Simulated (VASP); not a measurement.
# TbW (R-3m) in VASP: single point with PBE

Aim: the single point of TbW with PBE.

Everything below comes from runs of VASP 6.6.1. Logs are shortened: lines on timing, memory, paths and dates and some standing lists are left out, and cuts for length are marked.

### Step 1. The cell of the first run

Symmetry: R-3m, No. 166, trigonal system. The conventional cell has a = 3.009 Å, b = 3.009 Å, c = 16.021 Å, α = 90.00°, β = 90.00°, γ = 120.00°. Tb (site symmetry -3m) has 6 Tb at 3.01 Å and 6 W at 3.19 Å within 4.0 Å. Within 4.0 Å of W (site symmetry -3m) lie 6 W at 3.01 Å and 6 Tb at 3.19 Å.

The cell was generated, and may not be a known phase.

### Step 2. Single point, PBE

INCAR reads:

```
PREC = Accurate ; ENCUT = 500
EDIFF = 1E-6 ; ISMEAR = 0
SIGMA = 0.2 ; LREAL = F
LASPH = T ; NELM = 200
ALGO = Normal ; ISIF = 2
LWAVE = F ; LCHARG = F
GGA = PE ; NBANDS = 18
GGA_COMPAT = F ; LMAXMIX = 6
```

KPOINTS reads:

```
regular mesh
0
Gamma
  7 7 7
```

POSCAR reads:

```
TbW
1.0
    1.5044956261      0.8686209564      5.3402507287
   -1.5044956261      0.8686209564      5.3402507287
    0.0000000000     -1.7372419077      5.3402507295
Tb W
1 1
Direct
    0.0000000000      0.0000000000      0.0000000000
    0.5000000000      0.5000000000      0.5000000000
```

Potentials or basis: VASP PAW PBE potentials, release 64 (Tb_3, W_sv), 4f in core.

Run with:

```sh
$ cat potpaw_PBE.64/Tb_3/POTCAR potpaw_PBE.64/W_sv/POTCAR > POTCAR
$ mpirun -np 1 vasp_std > vasp.out
```

OUTCAR:

```text
PREC = Accurate
   ENCUT = 500
   EDIFF = 1E-6
   ISMEAR = 0
   LREAL = F
   LASPH = T
   NELM = 200
   ISIF = 2
   GGA = PE

 ion  position               nearest neighbor table
   1  0.000  0.000  0.000-   2 3.19   2 3.19   2 3.19   2 3.19   2 3.19   2 3.19
   2  0.500  0.500  0.500-   1 3.19   1 3.19   1 3.19   1 3.19   1 3.19   1 3.19

  LATTYP: Found a trigonal (rhomboedric) cell.
 ALAT       =     5.6157178793
 COS(alpha) =     0.8564506299

  Lattice vectors:

 A1 = (   1.5044956261,   0.8686209564,   5.3402507287)
 A2 = (  -1.5044956261,   0.8686209564,   5.3402507287)
 A3 = (   0.0000000000,  -1.7372419077,   5.3402507295)

Analysis of symmetry for initial positions (statically):
=====================================================================
 Subroutine PRICEL returns:
 Original cell was already a primitive cell.

 Routine SETGRP: Setting up the symmetry group for a
 trigonal (rhombohedral) supercell.

 Subroutine GETGRP returns: Found 12 space group operations
 (whereof 12 operations were pure point group operations)
 out of a pool of 12 trial point group operations.

The static configuration has the point symmetry D_3d.

Analysis of symmetry for dynamics (positions and initial velocities):
=====================================================================
 Subroutine PRICEL returns:
 Original cell was already a primitive cell.

 Routine SETGRP: Setting up the symmetry group for a
 trigonal (rhombohedral) supercell.

 Subroutine GETGRP returns: Found 12 space group operations
 (whereof 12 operations were pure point group operations)
 out of a pool of 12 trial point group operations.

The dynamic configuration has the point symmetry D_3d.

 Subroutine INISYM returns: Found 12 space group operations
 (whereof 12 operations are pure point group operations),
 and found     1 'primitive' translations

----------------------------------------------------------------------------------------

                                     Primitive cell

  volume of cell :      41.8730

  direct lattice vectors                    reciprocal lattice vectors
     1.504495626  0.868620956  5.340250729     0.332337291  0.191875024  0.062419042
    -1.504495626  0.868620956  5.340250729    -0.332337291  0.191875024  0.062419042
     0.000000000 -1.737241908  5.340250730     0.000000000 -0.383750048  0.062419042

  length of vectors
     5.615717879  5.615717879  5.615717879     0.388793308  0.388793308  0.388793308

  position of ions in fractional coordinates (direct lattice)
     0.000000000  0.000000000  0.000000000
     0.500000000  0.500000000  0.500000000

  ion indices of the primitive-cell ions
   primitive index   ion index
                 1           1
                 2           2

----------------------------------------------------------------------------------------

 KPOINTS: regular mesh

Automatic generation of k-mesh.
 Grid dimensions read from file:
 generate k-points for:    7    7    7

 Generating k-lattice:

  Cartesian coordinates                     Fractional coordinates (reciprocal lattice)
     0.047476756  0.027410718  0.008917006     0.142857143  0.000000000 -0.000000000
    -0.047476756  0.027410718  0.008917006     0.000000000  0.142857143 -0.000000000
     0.000000000 -0.054821435  0.008917006     0.000000000  0.000000000  0.142857143

  Length of vectors
     0.055541901  0.055541901  0.055541901

  Shift w.r.t. Gamma in fractional coordinates (k-lattice)
     0.000000000  0.000000000  0.000000000

 Subroutine IBZKPT returns following result:
 ===========================================

 Found     44 irreducible k-points:

 Following reciprocal coordinates:
            Coordinates               Weight
  0.000000  0.000000  0.000000      1.000000
  0.142857  0.000000  0.000000      6.000000
  0.285714  0.000000  0.000000      6.000000
  0.428571 -0.000000  0.000000      6.000000
  0.142857  0.142857  0.000000      6.000000
  0.285714  0.142857  0.000000     12.000000
[... 16 lines left out ...]
  0.285714  0.285714  0.142857      6.000000
  0.428571  0.285714  0.142857     12.000000
 [... further k-points ...]
   k-points           NKPTS =     44   k-points in BZ     NKDIM =     44   number of bands    NBANDS=     18
   number of dos      NEDOS =    301   number of ions     NIONS =      2
   total plane-waves  NPLWV =  74088
   dimension x,y,z NGX =    42 NGY =   42 NGZ =   42
   dimension x,y,z NGXF=    84 NGYF=   84 NGZF=   84
   ions per type =               1   1
   NGX,Y,Z   is equivalent  to a cutoff of  12.43, 12.43, 12.43 a.u.
   NGXF,Y,Z  is equivalent  to a cutoff of  24.87, 24.87, 24.87 a.u.
 SYSTEM =  unknown system
   PREC   = accura    normal or accurate (medium, high low for compatibility)
   ISTART =      0    job   : 0-new  1-cont  2-samecut
   ICHARG =      2    charge: 1-file 2-atom 10-const
   ISPIN  =      1    spin polarized calculation?
   LNONCOLLINEAR =      F non collinear calculations
   LSORBIT =      F    spin-orbit coupling
   LASPH  =      T    aspherical Exc in radial PAW
   ENCUT  =  500.0 eV  36.75 Ry    6.06 a.u.  10.24 10.24 10.24*2*pi/ulx,y,z
   NELM   =    200;   NELMIN=  2; NELMDL= -5     # of ELM steps
   EDIFF  = 0.1E-05   stopping-criterion for ELM
   LREAL  =      F    real-space projection
   EDIFFG = 0.1E-04   stopping-criterion for IOM
   NSW    =      0    number of steps for IOM
   IBRION =     -1    ionic relax: 0-MD 1-quasi-New 2-CG
   NFREE  =      0    steps in history (QN), initial steepest desc. (CG)
   ISIF   =      2    stress and relaxation
   ISYM   =      2    0-nonsym 1-usesym 2-fastsym
   POTIM  = 0.5000    time-step for ionic-motion
   TEBEG  =    0.0;   TEEND  =   0.0 temperature during run
   PSTRESS=    0.0 pullay stress
   NELECT =      23.0000    total number of electrons
   NUPDOWN=      -1.0000    fix difference up-down
   EMIN   =  10.00;   EMAX   =-10.00  energy-range for DOS
   EFERMI =   0.00;   METHOD = LEGACY
   ISMEAR =     0;   SIGMA  =   0.20  broadening in eV -4-tet -1-fermi 0-gaus
   EFERMI_NEDOS =   21; number of points for ismear=-14 and -15
   IALGO  =     38    algorithm
   IMIX   =      4    mixing-type and parameters
     AMIX     =   0.40;   BMIX     =  1.00
     AMIX_MAG =   1.60;   BMIX_MAG =  1.00
  volume/ion in A,a.u.               =      20.94       141.29
  Fermi-wavevector in a.u.,A,eV,Ry     =   1.340724  2.533601 24.457030  1.797541
  Thomas-Fermi vector in A             =   2.469014
   LORBIT       =      0    0 simple, 1 ext, 2 COOP (PROOUT), +10 PAW based schemes
   GGA     = PE    functional components
   LHFCALC =     F    Hartree Fock is set to
   AEXX    =    0.0000 exact exchange contribution
   IVDW    =     0    specifies the selected vdW correction
   LEPSILON=     F    determine dielectric tensor
   LRPA    =     F    only Hartree local field effects (RPA)
 non-spin polarized calculation
 Gauss-broadening in eV      SIGMA  =   0.20
  energy-cutoff  :      500.00
  volume of cell :       41.87
 maximum number of plane-waves:      1087
 NGX is ok and might be reduce to    42
   NGX = 21   NGY = 21   NGZ = 21

 number of electron      23.0000000 magnetization

 Free energy of the ion-electron system (eV)
  ---------------------------------------------------
  ext. energy  EPLUGINS =         0.00000000
  ---------------------------------------------------
  free energy    TOTEN  =       -15.78575359 eV

  energy without entropy =      -15.73290409  energy(sigma->0) =      -15.75932884

 E-fermi :   6.6664     XC(G=0): -11.9209

 val. band max:        6.6552951640   @ k =   0.4286   0.4286   0.4286
 cond. band min:       6.6802045123   @ k =   0.4286   0.4286   0.4286
 fundamental gap:      0.0249093483
 Fermi energy:         6.6664495854

 k-point     1 :       0.0000    0.0000    0.0000
  band No.  band energies     occupation
      1     -67.2308      2.00000
      2     -31.4529      2.00000
      3     -31.0856      2.00000
      4     -31.0856      2.00000
      5     -15.3113      2.00000
      6     -14.2552      2.00000
[... 10 lines left out ...]
     17      10.1476      0.00000
     18      14.0919      0.00000

 k-point     2 :       0.1429    0.0000    0.0000
  band No.  band energies     occupation
      1     -67.2246      2.00000
      2     -31.4387      2.00000
      3     -31.1824      2.00000
      4     -31.1086      2.00000
      5     -15.2368      2.00000
      6     -14.7723      2.00000
[... 10 lines left out ...]
     17      10.7279      0.00000
     18      13.5303      0.00000

 k-point     3 :       0.2857    0.0000    0.0000
  band No.  band energies     occupation
      1     -67.2104      2.00000
      2     -31.4067      2.00000
      3     -31.3951      2.00000
      4     -31.1600      2.00000
      5     -15.8065      2.00000
      6     -15.0638      2.00000
[... 10 lines left out ...]
     17      12.4648      0.00000
     18      12.8672      0.00000

 k-point     4 :       0.4286   -0.0000    0.0000
  band No.  band energies     occupation
      1     -67.1991      2.00000
      2     -31.5613      2.00000
      3     -31.3810      2.00000
      4     -31.2008      2.00000
      5     -16.5428      2.00000
      6     -14.9189      2.00000
[... 375 lines left out ...]
      4     -31.1600      2.00000
      5     -15.8049      2.00000
      6     -15.0579      2.00000
[... 10 lines left out ...]
     17      12.6057      0.00000
     18      13.1773      0.00000

 k-point    23 :       0.2857    0.2857    0.1429
  band No.  band energies     occupation
      1     -67.2246      2.00000
      2     -31.4367      2.00000
      3     -31.1825      2.00000
      4     -31.1086      2.00000
      5     -15.2587      2.00000
      6     -14.7703      2.00000
[... 10 lines left out ...]
     17      10.3721      0.00000
     18      13.0881      0.00000

 k-point    24 :       0.4286    0.2857    0.1429
  band No.  band energies     occupation
      1     -67.2143      2.00000
      2     -31.4143      2.00000
      3     -31.3235      2.00000
      4     -31.1598      2.00000
      5     -15.4599      2.00000
      6     -15.1261      2.00000
[... 10 lines left out ...]
     17      12.2086      0.00000
     18      12.4513      0.00000

 [... further k-points ...]
[... 5 lines left out ...]
  --------------------------------------------------------------------------------------
  -------------------------------------------------------------------------------------
  Total        0.2040250      0.2040250      0.1949714      0.0000000     -0.0000000      0.0000000
  in kB        7.8065641      7.8065641      7.4601448      0.0000000     -0.0000000      0.0000000
  external PRESSURE =       7.6910910 kB  Pullay stress =       0.0000000 kB

 VOLUME and BASIS-vectors are now :
 -----------------------------------------------------------------------------
  energy-cutoff  :      500.00
  volume of cell :       41.87
      direct lattice vectors                 reciprocal lattice vectors
     1.504495626  0.868620956  5.340250729     0.332337291  0.191875024  0.062419042
    -1.504495626  0.868620956  5.340250729    -0.332337291  0.191875024  0.062419042
     0.000000000 -1.737241908  5.340250730     0.000000000 -0.383750048  0.062419042

 POSITION                                       TOTAL-FORCE (eV/Angst)
 -----------------------------------------------------------------------------------
      0.00000      0.00000      0.00000         0.000000      0.000000     -0.000000
      0.00000      0.00000      8.01038         0.000000      0.000000      0.000000
 -----------------------------------------------------------------------------------
    total drift:                                0.000000     -0.000000     -0.000000

  FREE ENERGIE OF THE ION-ELECTRON SYSTEM (eV)
  ---------------------------------------------------
  free  energy   TOTEN  =       -15.7857535854 eV

  energy  without entropy=      -15.7329040925  energy(sigma->0) =      -15.75932884
```

Wall time 2.8 min (1 thread of Intel Xeon 8259CL, shared host); peak memory 0.24 GiB.

What came out:

| Item | Value |
| --- | --- |
| Free energy | -15.7858 eV |
| Pressure | 0.8 GPa |
| Band gap on the k mesh | zero (an odd number of electrons rules out a gap without spin polarisation) |

Levels at points of the mesh, in eV from the Fermi level:
```tsv
k point	band 8	band 9	band 10	band 11	band 12	band 13	band 14	band 15
(0.00, 0.00, 0.00)	-6.97	-3.55	-0.09	-0.09	-0.04	1.12	1.40	1.40
```

Caveat: spin-orbit coupling is left out, which moves the levels of the heavy elements; the 4f electrons are frozen in the core, so they carry no moment and show no levels.

The gap in the log of VASP goes by the Fermi energy; the results here count the filled bands.